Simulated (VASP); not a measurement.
Set up this calculation in VASP 6.6.1, as the native input.

| Property | Result |
| --- | --- |
| Task | single point |
| Functional | PBE |
| Dispersion | D3(BJ) |
| Potentials or basis | VASP PAW PBE potentials, release 64 (Ta_pv, S, Te) |
| Cutoff | 400 eV |
| k mesh | 15 × 15 × 1 |
| Occupations | gaussian, width 0.1 eV |
| Spin | no spin polarisation |
| Dipole correction | yes |
| Further INCAR settings | ALGO = Normal; EDIFF = 1e-06; NBANDS = 18; NELMDL = -8 |

The structure of TaTeS lies in POSCAR:

```
TaTeS
1.0
    3.3464683626      0.0000000000      0.0000000000
   -1.6732341813      2.8981266150      0.0000000000
    0.0000000000      0.0000000000     32.0000000000
Ta S Te
1 1 1
Direct
    0.0000000000      0.0000000000      0.5054893523
    0.3333333333      0.6666666667      0.5518649378
    0.3333333333      0.6666666667      0.4426457098
```

This cell differs from its parent crystal: biaxial strain -0.040, then relaxed in part.

These files were run (other wordings do the same):

INCAR

```
PREC = Accurate ; ENCUT = 400
EDIFF = 1E-6 ; ISMEAR = 0
SIGMA = 0.1 ; LREAL = F
LASPH = T ; NELM = 120
ALGO = Normal ; ISIF = 2
LWAVE = F ; LCHARG = T
LDIPOL = T ; IDIPOL = 3
DIPOL = 0.5 0.5 0.500 ; GGA = PE
IVDW = 12 ; LELF = T
LVHAR = T ; LVACPOTAV = T
NBANDS = 18 ; GGA_COMPAT = F
NELMDL = -8
```

KPOINTS

```
Automatic mesh
0
Gamma
  15 15 1
```

Potentials or basis: VASP PAW PBE potentials, release 64 (Ta_pv, S, Te).

Launch:

```bash
$ cat potpaw_PBE.64/Ta_pv/POTCAR potpaw_PBE.64/S/POTCAR potpaw_PBE.64/Te/POTCAR > POTCAR
$ mpirun -np 1 vasp_std > vasp.out
```

It gave:

| Property | Result |
| --- | --- |
| Largest force | 0.021 eV/Å |
| Band gap on the k mesh | zero (an odd number of electrons rules out a gap without spin polarisation) |
| Dispersion energy per atom | -0.352 eV |

Caveat: the cell differs from its parent crystal (biaxial strain -0.040, then relaxed in part); spin-orbit coupling is left out, which moves the levels of the heavy elements; an odd number of electrons without spin polarisation forces a metal; a magnetic or distorted state may lie lower.

Wall time 3.3 min on 1 thread of Intel Xeon 8259CL (shared host), peak memory 0.42 GiB.
